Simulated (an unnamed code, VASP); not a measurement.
Two plane-wave programs on GaAs

```
CELL_PARAMETERS angstrom
6.50430 0.00000 0.00000
0.00000 6.84178 0.00000
0.00000 0.00000 23.87526
ATOMIC_POSITIONS crystal
Ga 0.96866 0.61508 0.31322
Ga 0.46866 0.38492 0.31322
Ga 0.00837 0.17375 0.37221
Ga 0.50837 0.82625 0.37221
Ga 0.00413 0.66789 0.45985
Ga 0.50413 0.33211 0.45985
Ga 0.00413 0.16789 0.54015
Ga 0.50413 0.83211 0.54015
Ga 0.00837 0.67373 0.62779
Ga 0.50837 0.32627 0.62779
Ga 0.96865 0.11506 0.68678
Ga 0.46865 0.88494 0.68678
As 0.62545 0.68320 0.28464
As 0.12545 0.31680 0.28464
As 0.63307 0.16197 0.37658
As 0.13307 0.83803 0.37658
As 0.62933 0.66631 0.45760
As 0.12933 0.33369 0.45760
As 0.62933 0.16631 0.54239
As 0.12933 0.83369 0.54239
As 0.63307 0.66198 0.62342
As 0.13307 0.33802 0.62342
As 0.62544 0.18322 0.71536
As 0.12544 0.81678 0.71536
```

Alike in both runs: functional LDA; k mesh 3 × 3 × 1; occupations gaussian, width 0.03 eV; no spin polarisation.

The unnamed code relaxed the structure, and its values are those at the end. VASP's run is a single point on that final structure, the one shown.

|  | VASP | unnamed code |
| --- | --- | --- |
| version | VASP 6.6.1 | unnamed code |
| potentials or method | VASP PAW LDA potentials, release 64 (Ga_d, As) | scalar-relativistic, plane waves, PAW |
| plane-wave cutoff (eV) | 400 | 420 |
| valence electrons in the cell | 216 | 336 |

|  | VASP | unnamed code | unnamed code less VASP |
| --- | --- | --- | --- |
| gap on the k mesh at the Fermi level (eV) | 1.16 | 1.16 | 0.000 |
| least direct gap on the mesh (eV) | 1.23 | 1.20 | -0.023 |
| rms of the force components (eV/Å) | 0.026 | 0.025 | 0.0000 |

The unnamed code warns that its potentials were made for another functional, while VASP's fit it. LDA's correlation is that of Perdew and Zunger in VASP and of Perdew and Wang (1992) in the unnamed code. VASP's potentials hold 216 valence electrons a cell and the unnamed code's 336, so a difference there can come from the potentials and not from the codes.

Cost of the runs:

- unnamed code: 128 s of wall time on 4 threads of an Intel Xeon Platinum 8259CL (Skylake/Cascade Lake), started by `dft run input.yaml --threads 4 --pin off --max-ram 11264MiB --backend cpu --events-out ev --progress --plain --runs-dir out`.

Each time is that of a single run on a shared host, so it is rough. The unnamed code's time covers its whole relaxation, of 5 steps. The unnamed code was a development build.
